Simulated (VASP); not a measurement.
## Sb: single point with r2SCAN

The system is Sb.

```xyz
2
Lattice="2.1706 1.2532 3.8682 -2.1706 1.2532 3.8682 0.0000 -2.5064 3.8682" Properties=species:S:1:pos:R:3 pbc="T T T"
Sb    0.0000    0.0000    2.6849
Sb    0.0000    0.0000    8.9197
```

- Program: VASP 6.6.1
- Task: single point
- Functional: r2SCAN
- Potentials or basis: VASP PAW PBE potentials, release 64 (Sb)
- Cutoff: 520 eV
- k mesh: 12 × 12 × 12
- Occupations: gaussian, width 0.1 eV
- Spin: no spin polarisation
- Dipole correction: no
- Further INCAR settings: ALGO = Normal; EDIFF = 1e-06; NBANDS = 12

```json
{
  "Pressure": "0.1 GPa",
  "Largest force": "0.061 eV/Å",
  "Band gap on the k mesh": "zero (bands 5 and 6 overlap by 0.15 eV)"
}
```

Forces on the atoms (eV/Å):
```
Sb   0.000  0.000  0.061
Sb   0.000  0.000 -0.061
```

Levels at points of the mesh, in eV from the Fermi level:
```csv
k point,band 3,band 4,band 5,band 6,band 7,band 8
"(0.00, 0.00, 0.00)",-2.27,-1.96,-1.96,1.86,2.60,2.60
"(0.50, 0.00, 0.00)",-2.27,-2.17,-0.37,-0.15,0.31,0.71
"(0.50, 0.50, 0.00)",-5.42,-3.85,-3.77,1.68,4.87,5.74
"(0.50, 0.50, 0.50)",-1.51,-1.51,-0.44,0.26,0.26,1.32
```

Run time: 7.9 min on 1 thread of Oxide Virtual Turin-like Processor, on a shared host, peak memory 0.26 GiB.

Caveat: the PAW data sets were made with another functional, which shifts forces and pressure a little; spin-orbit coupling is left out, which moves the levels of the heavy elements.
